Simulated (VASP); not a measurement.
Au (a cell with a defect), 15 atoms in the cell. The cell holds a defect, 15 atoms: a = 7.203 Å, b = 7.203 Å, c = 7.203 Å, α = 109.47°, β = 109.47°, γ = 109.47°. 

| Item | Value |
| --- | --- |
| Program | VASP 6.6.1 |
| Task | single point |
| Functional | PBEsol |
| Potentials or basis | VASP PAW PBE potentials, release 64 (Au) |
| Cutoff | 400 eV |
| k mesh | 3 × 3 × 3 |
| Occupations | methfessel-paxton, width 0.1 eV |
| Spin | no spin polarisation |
| Dipole correction | no |
| Further INCAR settings | ALGO = Normal; EDIFF = 1e-06; NBANDS = 96 |

Potentials or basis: VASP PAW PBE potentials, release 64 (Au).

Command:

```sh
$ cat potpaw_PBE.64/Au/POTCAR > POTCAR
$ mpirun -np 1 vasp_std > vasp.out
```

Hardware: 1 thread of Oxide Virtual Turin-like Processor, with other jobs on the host.

Task: How long does it take, and how much memory?

Result: Wall time 6.5 min on 1 thread of Oxide Virtual Turin-like Processor, on a shared host, peak memory 0.36 GiB. Counts: scf iterations 13, k points 14.
